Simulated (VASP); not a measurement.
Li: electric field gradients with PBE

Crystal: Li.

```
Li
1.0
     1.55565    0.89816    7.61351
    -1.55565    0.89816    7.61351
     0.00000   -1.79631    7.61351
Li
3
Direct
  0.00000 0.00000 0.00000
  0.22200 0.22200 0.22200
  0.77800 0.77800 0.77800
```

```
Program                : VASP 6.6.1
Task                   : electric field gradients
Functional             : PBE
Potentials or basis    : VASP PAW PBE potentials, release 64 (Li_sv)
Cutoff                 : 520 eV
k mesh                 : 12 × 12 × 12
Occupations            : fermi-dirac, width 0.05 eV
Spin                   : no spin polarisation
Dipole correction      : no
Further INCAR settings : ALGO = Normal; EDIFF = 1e-08; NBANDS = 12
```

- Largest force: 0.009 eV/Å
- Band gap on the k mesh: zero (an odd number of electrons rules out a gap without spin polarisation)
- Largest electric field gradient by atom: Li +0.07, +0.08 (each value once) V/Å²

Forces in eV/Å, atoms in the order of the input:
```
Li   0.000  0.000  0.000
Li   0.000  0.000  0.009
Li   0.000  0.000 -0.009
```

Levels at points of the mesh, in eV from the Fermi level:
| k point | band 3 | band 4 | band 5 | band 6 | band 7 | band 8 |
| --- | --- | --- | --- | --- | --- | --- |
| (0.00, 0.00, 0.00) | -46.58 | -3.48 | -1.55 | -1.55 | 5.50 | 5.53 |
| (0.50, 0.00, 0.00) | -46.57 | -0.03 | 0.81 | 1.04 | 3.61 | 3.74 |
| (0.50, 0.50, 0.00) | -46.57 | 0.25 | 0.35 | 1.14 | 3.10 | 4.30 |
| (0.50, 0.50, 0.50) | -46.57 | -2.99 | -2.99 | 0.03 | 2.80 | 10.19 |

Wall time 20 min on 1 thread of Intel Xeon 8259CL, on a shared host, peak memory 0.51 GiB.

Caveat: without QUAD_EFG the Cq values of the log hold for a quadrupole moment of 1 mb, not for the nuclei.
